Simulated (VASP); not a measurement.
Set up this calculation in VASP 6.6.1, as the native input.

```yaml
Task: single point
Functional: PBE
Potentials_or_basis: VASP PAW PBE potentials, release 64 (Cs_sv)
Cutoff: 500 eV
k_mesh: 10 × 10 × 10
Occupations: gaussian, width 0.1 eV
Spin: no spin polarisation
Dipole_correction: no
Further_INCAR_settings: ALGO = Normal; EDIFF = 1e-06; NBANDS = 10
```

The structure of Cs lies in POSCAR:

```
Cs
1.0
   -3.0783296141      3.0783296141      3.0783296141
    3.0783296141     -3.0783296141      3.0783296141
    3.0783296141      3.0783296141     -3.0783296141
Cs
1
Direct
    0.0000000000      0.0000000000      0.0000000000
```

These files were run (other wordings do the same):

INCAR

```
PREC     = Accurate       # precision mode
ENCUT    = 500            # plane-wave cutoff, eV
EDIFF    = 1E-6           # SCF threshold, eV
ISMEAR   = 0              # smearing method
SIGMA    = 0.1            # smearing width, eV
LREAL    = F              # projectors in reciprocal space
LASPH    = T              # aspherical terms in the spheres
NELM     = 120            # most SCF steps
ALGO     = Normal         # electronic algorithm
ISIF     = 2              # what is computed and relaxed
LWAVE    = F              # write WAVECAR
LCHARG   = F              # write CHGCAR
GGA      = PE             # functional
NBANDS   = 10             # bands
GGA_COMPAT= F
```

KPOINTS

```
Automatic mesh
0
Gamma
  10 10 10
```

Potentials or basis: VASP PAW PBE potentials, release 64 (Cs_sv).

The run is started by

```bash
$ cat potpaw_PBE.64/Cs_sv/POTCAR > POTCAR
$ mpirun -np 1 vasp_std > vasp.out
```

It gave:

```json
{"Pressure": "0.0 GPa", "Band gap on the k mesh": "zero (an odd number of electrons rules out a gap without spin polarisation)"}
```

Caveat: spin-orbit coupling is left out, which moves the levels of the heavy elements.

Run time: 26 s on 1 thread of Intel(R) Xeon(R) Platinum 8259CL CPU @ 2.50GHz (Skylake/Cascade Lake), on a shared host, peak memory 0.25 GiB.
